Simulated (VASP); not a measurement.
# YCu2S2 (P-3m1) in VASP: settings compared, part 2 of 3

VASP 6.6.1. The steps go on from the part before.

**3. Single point, PBE**

The input, INCAR:

```
  PREC = Accurate
  ENCUT = 600
  EDIFF = 1E-6
  ISMEAR = -1
  SIGMA = 0.024
  LREAL = False
  LASPH = True
  NELM = 120
  ALGO = Normal
  ISIF = 2
  LWAVE = False
  LCHARG = False
  GGA = PE
  NBANDS = 30
  GGA_COMPAT = False
```

The input, KPOINTS:

```
Automatic mesh
0
Gamma
  3 3 1
```

The input, POSCAR:

```
YCu2S2
1.0
    3.9274043162      0.0000000000      0.0000000000
   -1.9637021581      3.4012319087      0.0000000000
    0.0000000000      0.0000000000      6.4141120000
Y Cu S
1 2 2
Direct
    0.0000000000      0.0000000000      0.0000000000
    0.6666666667      0.3333333333      0.6583610000
    0.3333333333      0.6666666667      0.3416390000
    0.6666666667      0.3333333333      0.2673940000
    0.3333333333      0.6666666667      0.7326060000
```

Potentials or basis: VASP PAW PBE potentials, release 64 (Y_sv, Cu, S).

Command:

```sh
$ cat potpaw_PBE.64/Y_sv/POTCAR potpaw_PBE.64/Cu/POTCAR potpaw_PBE.64/S/POTCAR > POTCAR
$ mpirun -np 1 vasp_std > vasp.out
```

OUTCAR:

```text
PREC = Accurate
   ENCUT = 600
   EDIFF = 1E-6
   ISMEAR = -1
   LREAL = False
   LASPH = True
   NELM = 120
   ISIF = 2
   GGA = PE

 ion  position               nearest neighbor table
   1  0.000  0.000  0.000-   4 2.84   5 2.84   5 2.84   4 2.84   4 2.84   5 2.84   2 3.15   3 3.15
                             3 3.15   2 3.15   3 3.15   2 3.15
   2  0.667  0.333  0.658-   5 2.32   5 2.32   5 2.32   4 2.51   1 3.15   1 3.15   1 3.15
   3  0.333  0.667  0.342-   4 2.32   4 2.32   4 2.32   5 2.51   1 3.15   1 3.15   1 3.15
   4  0.667  0.333  0.267-   3 2.32   3 2.32   3 2.32   2 2.51   1 2.84   1 2.84   1 2.84
   5  0.333  0.667  0.733-   2 2.32   2 2.32   2 2.32   3 2.51   1 2.84   1 2.84   1 2.84

  LATTYP: Found a hexagonal cell.
 ALAT       =     3.9274043162
 C/A-ratio  =     1.6331682413

  Lattice vectors:

 A1 = (   3.9274043162,   0.0000000000,   0.0000000000)
 A2 = (  -1.9637021581,   3.4012319087,   0.0000000000)
 A3 = (   0.0000000000,   0.0000000000,   6.4141120000)

Analysis of symmetry for initial positions (statically):
=====================================================================
 Subroutine PRICEL returns:
 Original cell was already a primitive cell.

 Routine SETGRP: Setting up the symmetry group for a
 hexagonal supercell.

 Subroutine GETGRP returns: Found 12 space group operations
 (whereof 12 operations were pure point group operations)
 out of a pool of 24 trial point group operations.

The static configuration has the point symmetry D_3d.

Analysis of symmetry for dynamics (positions and initial velocities):
=====================================================================
 Subroutine PRICEL returns:
 Original cell was already a primitive cell.

 Routine SETGRP: Setting up the symmetry group for a
 hexagonal supercell.

 Subroutine GETGRP returns: Found 12 space group operations
 (whereof 12 operations were pure point group operations)
 out of a pool of 24 trial point group operations.

The dynamic configuration has the point symmetry D_3d.

 Subroutine INISYM returns: Found 12 space group operations
 (whereof 12 operations are pure point group operations),
 and found     1 'primitive' translations

----------------------------------------------------------------------------------------

                                     Primitive cell

  volume of cell :      85.6798

  direct lattice vectors                    reciprocal lattice vectors
     3.927404316  0.000000000  0.000000000     0.254621098  0.147005560  0.000000000
    -1.963702158  3.401231909  0.000000000     0.000000000  0.294011119  0.000000000
     0.000000000  0.000000000  6.414112000     0.000000000  0.000000000  0.155906227

  length of vectors
     3.927404316  3.927404316  6.414112000     0.294011119  0.294011119  0.155906227

  position of ions in fractional coordinates (direct lattice)
     0.000000000  0.000000000  0.000000000
     0.666666667  0.333333333  0.658361000
     0.333333333  0.666666667  0.341639000
     0.666666667  0.333333333  0.267394000
     0.333333333  0.666666667  0.732606000

  ion indices of the primitive-cell ions
   primitive index   ion index
                 1           1
                 2           2
                 3           3
                 4           4
                 5           5

----------------------------------------------------------------------------------------

 KPOINTS: Automatic mesh

Automatic generation of k-mesh.
 Grid dimensions read from file:
 generate k-points for:    3    3    1

 Generating k-lattice:

  Cartesian coordinates                     Fractional coordinates (reciprocal lattice)
     0.084873699  0.049001853  0.000000000     0.333333333  0.000000000  0.000000000
     0.000000000  0.098003706  0.000000000     0.000000000  0.333333333  0.000000000
     0.000000000  0.000000000  0.155906227     0.000000000  0.000000000  1.000000000

  Length of vectors
     0.098003706  0.098003706  0.155906227

  Shift w.r.t. Gamma in fractional coordinates (k-lattice)
     0.000000000  0.000000000  0.000000000

 Subroutine IBZKPT returns following result:
 ===========================================

 Found      3 irreducible k-points:

 Following reciprocal coordinates:
            Coordinates               Weight
  0.000000  0.000000  0.000000      1.000000
  0.333333  0.000000  0.000000      6.000000
  0.333333  0.333333  0.000000      2.000000
   k-points           NKPTS =      3   k-points in BZ     NKDIM =      3   number of bands    NBANDS=     30
   number of dos      NEDOS =    301   number of ions     NIONS =      5
   total plane-waves  NPLWV =  55296
   dimension x,y,z NGX =    32 NGY =   32 NGZ =   54
   dimension x,y,z NGXF=    64 NGYF=   64 NGZF=  108
   ions per type =               1   2   2
   NGX,Y,Z   is equivalent  to a cutoff of  13.55, 13.55, 14.00 a.u.
   NGXF,Y,Z  is equivalent  to a cutoff of  27.09, 27.09, 27.99 a.u.
 SYSTEM =  unknown system
   PREC   = accura    normal or accurate (medium, high low for compatibility)
   ISTART =      0    job   : 0-new  1-cont  2-samecut
   ICHARG =      2    charge: 1-file 2-atom 10-const
   ISPIN  =      1    spin polarized calculation?
   LNONCOLLINEAR =      F non collinear calculations
   LSORBIT =      F    spin-orbit coupling
   LASPH  =      T    aspherical Exc in radial PAW
   ENCUT  =  600.0 eV  44.10 Ry    6.64 a.u.   7.84  7.84 12.81*2*pi/ulx,y,z
   NELM   =    120;   NELMIN=  2; NELMDL= -5     # of ELM steps
   EDIFF  = 0.1E-05   stopping-criterion for ELM
   LREAL  =      F    real-space projection
   EDIFFG = 0.1E-04   stopping-criterion for IOM
   NSW    =      0    number of steps for IOM
   IBRION =     -1    ionic relax: 0-MD 1-quasi-New 2-CG
   NFREE  =      0    steps in history (QN), initial steepest desc. (CG)
   ISIF   =      2    stress and relaxation
   ISYM   =      2    0-nonsym 1-usesym 2-fastsym
   POTIM  = 0.5000    time-step for ionic-motion
   TEBEG  =    0.0;   TEEND  =   0.0 temperature during run
   PSTRESS=    0.0 pullay stress
   NELECT =      45.0000    total number of electrons
   NUPDOWN=      -1.0000    fix difference up-down
   EMIN   =  10.00;   EMAX   =-10.00  energy-range for DOS
   EFERMI =   0.00;   METHOD = LEGACY
   ISMEAR =    -1;   SIGMA  =   0.02  broadening in eV -4-tet -1-fermi 0-gaus
   EFERMI_NEDOS =   21; number of points for ismear=-14 and -15
   IALGO  =     38    algorithm
   IMIX   =      4    mixing-type and parameters
     AMIX     =   0.40;   BMIX     =  1.00
     AMIX_MAG =   1.60;   BMIX_MAG =  1.00
  volume/ion in A,a.u.               =      17.14       115.64
  Fermi-wavevector in a.u.,A,eV,Ry     =   1.320848  2.496041 23.737264  1.744640
  Thomas-Fermi vector in A             =   2.450645
   LORBIT       =      0    0 simple, 1 ext, 2 COOP (PROOUT), +10 PAW based schemes
   GGA     = PE    functional components
   LHFCALC =     F    Hartree Fock is set to
   AEXX    =    0.0000 exact exchange contribution
   IVDW    =     0    specifies the selected vdW correction
   LEPSILON=     F    determine dielectric tensor
   LRPA    =     F    only Hartree local field effects (RPA)
 non-spin polarized calculation
  energy-cutoff  :      600.00
  volume of cell :       85.68
 maximum number of plane-waves:      2875
 NGX is ok and might be reduce to    32

 number of electron      45.0000007 magnetization

 Free energy of the ion-electron system (eV)
  ---------------------------------------------------
  ext. energy  EPLUGINS =         0.00000000
  ---------------------------------------------------
  free energy    TOTEN  =       -26.69560499 eV

  energy without entropy =      -26.67372237  energy(sigma->0) =      -26.68466368

 E-fermi :   7.1427     XC(G=0): -10.8747

 val. band max:        7.1345905607   @ k =   0.3333   0.0000   0.0000
 cond. band min:       7.6801435239   @ k =   0.0000   0.0000   0.0000
 fundamental gap:      0.5455529632
 Fermi energy:         7.1427417531

 k-point     1 :       0.0000    0.0000    0.0000
  band No.  band energies     occupation
      1     -36.4169      2.00000
      2     -16.5467      2.00000
      3     -16.3412      2.00000
      4     -16.3412      2.00000
      5      -8.3159      2.00000
      6      -7.2830      2.00000
[... 22 lines left out ...]
     29       9.2259      0.00000
     30      11.5596      0.00000

 k-point     2 :       0.3333    0.0000    0.0000
  band No.  band energies     occupation
      1     -36.4055      2.00000
      2     -16.5301      2.00000
      3     -16.4904      2.00000
      4     -16.3802      2.00000
      5      -7.6650      2.00000
      6      -7.2510      2.00000
[... 22 lines left out ...]
     29      10.7365      0.00000
     30      11.5856      0.00000

 k-point     3 :       0.3333    0.3333    0.0000
  band No.  band energies     occupation
      1     -36.3998      2.00000
      2     -16.5098      2.00000
      3     -16.5098      2.00000
      4     -16.4654      2.00000
      5      -7.2567      2.00000
      6      -7.2567      2.00000
[... 22 lines left out ...]
     29      13.2693      0.00000
     30      13.2905      0.00000

------------------------ aborting loop because EDIFF is reached ----------------------------------------

  FORCE on cell =-STRESS in cart. coord.  units (eV):
  Direction    XX          YY          ZZ          XY          YZ          ZX
  --------------------------------------------------------------------------------------
  -------------------------------------------------------------------------------------
  Total        2.9381803      2.9381803     -3.4384495      0.0000000      0.0000000     -0.0000000
  in kB       54.9427795     54.9427795    -64.2976108      0.0000000      0.0000000     -0.0000000
  external PRESSURE =      15.1959828 kB  Pullay stress =       0.0000000 kB

 VOLUME and BASIS-vectors are now :
 -----------------------------------------------------------------------------
  energy-cutoff  :      600.00
  volume of cell :       85.68
      direct lattice vectors                 reciprocal lattice vectors
     3.927404316  0.000000000  0.000000000     0.254621098  0.147005560  0.000000000
    -1.963702158  3.401231909  0.000000000     0.000000000  0.294011119  0.000000000
     0.000000000  0.000000000  6.414112000     0.000000000  0.000000000  0.155906227

 POSITION                                       TOTAL-FORCE (eV/Angst)
 -----------------------------------------------------------------------------------
      0.00000      0.00000      0.00000        -0.000000      0.000000      0.000000
      1.96370      1.13374      4.22280         0.000000      0.000000      0.152871
     -0.00000      2.26749      2.19131        -0.000000     -0.000000     -0.152871
      1.96370      1.13374      1.71510        -0.000000     -0.000000     -0.004490
     -0.00000      2.26749      4.69902        -0.000000      0.000000      0.004490
 -----------------------------------------------------------------------------------
    total drift:                               -0.000000      0.000000      0.000000

  FREE ENERGIE OF THE ION-ELECTRON SYSTEM (eV)
  ---------------------------------------------------
  free  energy   TOTEN  =       -26.6956049886 eV

  energy  without entropy=      -26.6737223681  energy(sigma->0) =      -26.68466368
```

OSZICAR:

```text
N       E                     dE             d eps       ncg     rms          rms(c)
DAV:   1     0.401747745124E+03    0.40175E+03   -0.22336E+04   180   0.206E+03
DAV:   2     0.187627406319E+02   -0.38299E+03   -0.37014E+03   180   0.438E+02
DAV:   3    -0.266773839184E+02   -0.45440E+02   -0.43337E+02   256   0.152E+02
DAV:   4    -0.295811262934E+02   -0.29037E+01   -0.28690E+01   320   0.342E+01
DAV:   5    -0.296310774683E+02   -0.49951E-01   -0.49861E-01   242   0.414E+00    0.338E+01
DAV:   6    -0.298106462098E+02   -0.17957E+00   -0.46733E+01   260   0.133E+02    0.182E+01
DAV:   7    -0.266540448679E+02    0.31566E+01   -0.20441E+01   218   0.121E+02    0.131E+01
DAV:   8    -0.269220785871E+02   -0.26803E+00   -0.27709E+00   290   0.915E+00    0.599E+00
DAV:   9    -0.266881258329E+02    0.23395E+00   -0.10276E+00   242   0.207E+01    0.175E+00
DAV:  10    -0.266995699270E+02   -0.11444E-01   -0.10570E-01   290   0.365E+00    0.651E-01
DAV:  11    -0.266954186527E+02    0.41513E-02   -0.27491E-02   280   0.306E+00    0.203E-01
DAV:  12    -0.266957243473E+02   -0.30569E-03   -0.30904E-03   290   0.986E-01    0.134E-01
DAV:  13    -0.266955949025E+02    0.12944E-03   -0.94217E-04   282   0.584E-01    0.353E-02
DAV:  14    -0.266956052176E+02   -0.10315E-04   -0.89808E-05   304   0.142E-01    0.208E-02
DAV:  15    -0.266956049886E+02    0.22899E-06   -0.64235E-06   258   0.262E-02
   1 F= -.26695605E+02 E0= -.26684664E+02  d E =-.218826E-01
```

Wall time 54 s (1 thread of Intel Xeon 8259CL, shared host); peak memory 0.24 GiB.

Results:

```
Free energy            : -26.6956 eV
Pressure               : 1.5 GPa
Largest force          : 0.153 eV/Å
Band gap on the k mesh : zero (an odd number of electrons rules out a gap without spin polarisation)
```

Forces on the atoms (eV/Å):
```
Y    0.000  0.000  0.000
Cu   0.000  0.000  0.153
Cu   0.000  0.000 -0.153
S    0.000  0.000 -0.004
S    0.000  0.000  0.004
```

Stress tensor (GPa, compression positive):
```
 5.49  0.00  0.00
 0.00  5.49  0.00
 0.00  0.00 -6.43
```

Levels at points of the mesh, in eV from the Fermi level:
```csv
k point,band 21,band 22,band 23,band 24,band 25,band 26
"(0.00, 0.00, 0.00)",-1.13,-1.13,-0.13,0.54,0.61,0.96
```

Caveat: the k points lie up to 0.98 Å⁻¹ apart, too coarse for converged energies and pressures of a metal. With open d or f shells a metallic result of PBE can be an artefact of self-interaction; +U or a hybrid may open a gap.

**4. Single point, PBE+U**

The input, INCAR:

```
ALGO = Normal
EDIFF = 1E-6
ENCUT = 600
GGA = PE
GGA_COMPAT = False
ISIF = 2
ISMEAR = 1
LASPH = True
LCHARG = True
LDAU = True
LDAUJ = 0 0 0
LDAUL = 2 -1 -1
LDAUPRINT = 1
LDAUTYPE = 2
LDAUU = 2.8 0 0
LELF = True
LMAXMIX = 4
LREAL = False
LVHAR = True
LWAVE = False
NBANDS = 30
NELM = 200
PREC = Accurate
SIGMA = 0.18
```

The input, KPOINTS:

```
k-points
0
Gamma
  3 3 1
```

POSCAR is that of step 3.

Potentials or basis: VASP PAW PBE potentials, release 64 (Y_sv, Cu, S).

Command:

```sh
$ cat potpaw_PBE.64/Y_sv/POTCAR potpaw_PBE.64/Cu/POTCAR potpaw_PBE.64/S/POTCAR > POTCAR
$ mpirun -np 1 vasp_std > vasp.out
```

OUTCAR:

```text
EDIFF = 1E-6
   ENCUT = 600
   GGA = PE
   ISIF = 2
   ISMEAR = 1
   LASPH = True
   LREAL = False
   NELM = 200
   PREC = Accurate

 ion  position               nearest neighbor table
   1  0.000  0.000  0.000-   4 2.84   5 2.84   5 2.84   4 2.84   4 2.84   5 2.84   2 3.15   3 3.15
                             3 3.15   2 3.15   3 3.15   2 3.15
   2  0.667  0.333  0.658-   5 2.32   5 2.32   5 2.32   4 2.51   1 3.15   1 3.15   1 3.15
   3  0.333  0.667  0.342-   4 2.32   4 2.32   4 2.32   5 2.51   1 3.15   1 3.15   1 3.15
   4  0.667  0.333  0.267-   3 2.32   3 2.32   3 2.32   2 2.51   1 2.84   1 2.84   1 2.84
   5  0.333  0.667  0.733-   2 2.32   2 2.32   2 2.32   3 2.51   1 2.84   1 2.84   1 2.84

  LATTYP: Found a hexagonal cell.
 ALAT       =     3.9274043162
 C/A-ratio  =     1.6331682413

  Lattice vectors:

 A1 = (   3.9274043162,   0.0000000000,   0.0000000000)
 A2 = (  -1.9637021581,   3.4012319087,   0.0000000000)
 A3 = (   0.0000000000,   0.0000000000,   6.4141120000)

Analysis of symmetry for initial positions (statically):
=====================================================================
 Subroutine PRICEL returns:
 Original cell was already a primitive cell.
[... 195 lines left out ...]
 cond. band min:       7.7272782020   @ k =   0.0000   0.0000   0.0000
 fundamental gap:      0.3152705489
 Fermi energy:         7.4304023654

 k-point     1 :       0.0000    0.0000    0.0000
  band No.  band energies     occupation
      1     -36.8955      2.00000
      2     -16.9777      2.00000
      3     -16.7882      2.00000
      4     -16.7882      2.00000
      5      -8.2275      2.00000
      6      -7.1976      2.00000
[... 88 lines left out ...]
     29      13.4828      0.00000
     30      13.4828      0.00000

------------------------ aborting loop because EDIFF is reached ----------------------------------------

  FORCE on cell =-STRESS in cart. coord.  units (eV):
  Direction    XX          YY          ZZ          XY          YZ          ZX
  --------------------------------------------------------------------------------------
  -------------------------------------------------------------------------------------
  Total        4.6982994      4.6982994     -2.3217895     -0.0000000      0.0000000     -0.0000000
  in kB       87.8562926     87.8562926    -43.4165223     -0.0000000      0.0000000     -0.0000000
  external PRESSURE =      44.0986876 kB  Pullay stress =       0.0000000 kB

 VOLUME and BASIS-vectors are now :
 -----------------------------------------------------------------------------
  energy-cutoff  :      600.00
  volume of cell :       85.68
      direct lattice vectors                 reciprocal lattice vectors
     3.927404316  0.000000000  0.000000000     0.254621098  0.147005560  0.000000000
    -1.963702158  3.401231909  0.000000000     0.000000000  0.294011119  0.000000000
     0.000000000  0.000000000  6.414112000     0.000000000  0.000000000  0.155906227

 POSITION                                       TOTAL-FORCE (eV/Angst)
 -----------------------------------------------------------------------------------
      0.00000      0.00000      0.00000         0.000000      0.000000      0.000000
      1.96370      1.13374      4.22280         0.000000      0.000000      0.093334
     -0.00000      2.26749      2.19131        -0.000000     -0.000000     -0.093334
      1.96370      1.13374      1.71510         0.000000     -0.000000      0.244092
     -0.00000      2.26749      4.69902        -0.000000      0.000000     -0.244092
 -----------------------------------------------------------------------------------
    total drift:                               -0.000000      0.000000      0.000000

  FREE ENERGIE OF THE ION-ELECTRON SYSTEM (eV)
  ---------------------------------------------------
  free  energy   TOTEN  =       -25.4765919236 eV

  energy  without entropy=      -25.4459090701  energy(sigma->0) =      -25.46636431
```

OSZICAR:

```text
N       E                     dE             d eps       ncg     rms          rms(c)
DAV:   1     0.403780183488E+03    0.40378E+03   -0.22337E+04   180   0.206E+03
DAV:   2     0.203471704302E+02   -0.38343E+03   -0.37046E+03   180   0.439E+02
DAV:   3    -0.249703564529E+02   -0.45318E+02   -0.43081E+02   240   0.153E+02
DAV:   4    -0.283071829284E+02   -0.33368E+01   -0.32988E+01   320   0.373E+01
DAV:   5    -0.284780587323E+02   -0.17088E+00   -0.17071E+00   266   0.667E+00    0.337E+01
DAV:   6    -0.280570339188E+02    0.42102E+00   -0.40592E+01   260   0.124E+02    0.194E+01
DAV:   7    -0.255267826890E+02    0.25303E+01   -0.19130E+01   234   0.117E+02    0.139E+01
DAV:   8    -0.256237832349E+02   -0.97001E-01   -0.20947E+00   248   0.734E+00    0.583E+00
DAV:   9    -0.254718578486E+02    0.15193E+00   -0.89093E-01   258   0.190E+01    0.176E+00
DAV:  10    -0.254777802320E+02   -0.59224E-02   -0.12486E-01   290   0.463E+00    0.575E-01
DAV:  11    -0.254773757624E+02    0.40447E-03   -0.27555E-02   280   0.314E+00    0.300E-01
DAV:  12    -0.254768489577E+02    0.52680E-03   -0.11021E-02   266   0.235E+00    0.152E-01
DAV:  13    -0.254765792179E+02    0.26974E-03   -0.13237E-03   274   0.778E-01    0.340E-02
DAV:  14    -0.254765913079E+02   -0.12090E-04   -0.17499E-04   312   0.115E-01    0.362E-02
DAV:  15    -0.254765919236E+02   -0.61573E-06   -0.55793E-06   194   0.164E-02
   1 F= -.25476592E+02 E0= -.25466364E+02  d E =-.306829E-01
```

Wall time 55 s (1 thread of Intel Xeon 8259CL, shared host); peak memory 0.24 GiB.

Results:

```yaml
Free_energy: -25.4766 eV
Pressure: 4.4 GPa
Largest_force: 0.244 eV/Å
Band_gap_on_the_k_mesh: zero (an odd number of electrons rules out a gap without spin polarisation)
```

Forces in eV/Å, atoms in the order of the input:
```
Y    0.000  0.000  0.000
Cu   0.000  0.000  0.093
Cu   0.000  0.000 -0.093
S    0.000  0.000  0.244
S    0.000  0.000 -0.244
```

Levels at points of the mesh, in eV from the Fermi level:
| k point | band 19 | band 20 | band 21 | band 22 | band 23 | band 24 | band 25 | band 26 | band 27 | band 28 |
| --- | --- | --- | --- | --- | --- | --- | --- | --- | --- | --- |
| (0.00, 0.00, 0.00) | -2.08 | -1.75 | -1.30 | -1.30 | -0.39 | 0.30 | 0.80 | 1.12 | 1.12 | 2.22 |

Eigenvalues of the final occupation matrices:
```
    site  spin  trace               eigenvalues
site 1 d     1   0.46  0.07 0.09 0.09 0.10 0.10
site 1 d     2   0.46  0.07 0.09 0.09 0.10 0.10
```

Caveat: the k points lie up to 0.98 Å⁻¹ apart, too coarse for converged energies and pressures of a metal; U without spin polarisation on a metal has little footing.

(Continued in part 3 of 3.)

The gap in the log of VASP goes by the Fermi energy; the results here count the filled bands.